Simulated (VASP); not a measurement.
Set up this calculation in VASP 6.6.1, as the native input.

```yaml
Task: single point
Functional: LDA
Potentials_or_basis: VASP PAW LDA potentials, release 64 (Fe)
Cutoff: 600 eV
k_mesh: 16 × 16 × 16
Occupations: gaussian, width 0.1 eV
Spin: no spin polarisation
Dipole_correction: no
Further_INCAR_settings: ALGO = Normal; EDIFF = 1e-06; NBANDS = 10
```

The structure of Fe lies in POSCAR:

```
Fe
1.0
   -1.3498227879      1.3498227879      1.3498227879
    1.3498227879     -1.3498227879      1.3498227879
    1.3498227879      1.3498227879     -1.3498227879
Fe
1
Direct
    0.0000000000      0.0000000000      0.0000000000
```

The input as run:

INCAR

```
SYSTEM = Fe
  PREC = Accurate
  ENCUT = 600
  EDIFF = 1E-6
  ISMEAR = 0
  SIGMA = 0.1
  LREAL = .FALSE.
  LASPH = .TRUE.
  NELM = 120
  ALGO = Normal
  ISIF = 2
  LWAVE = .FALSE.
  LCHARG = .TRUE.
  LELF = .TRUE.
  LVHAR = .TRUE.
  NBANDS = 10
  GGA_COMPAT = .FALSE.
```

KPOINTS

```
Automatic mesh
0
G
  16 16 16
  0 0 0
```

Potentials or basis: VASP PAW LDA potentials, release 64 (Fe).

Launch:

```sh
$ cat potpaw_LDA.64/Fe/POTCAR > POTCAR
$ mpirun -np 1 vasp_std > vasp.out
```

It gave:

- Pressure: -1.3 GPa
- Band gap on the k mesh: zero (band 4 reaches 8.50 eV, above the bottom of band 5 at 6.21 eV)

Caveat: the run has no spin polarisation.

Run time: 6.8 s on 1 thread of Intel(R) Xeon(R) 6975P-C (Granite Rapids), on a shared host, peak memory 0.13 GiB.
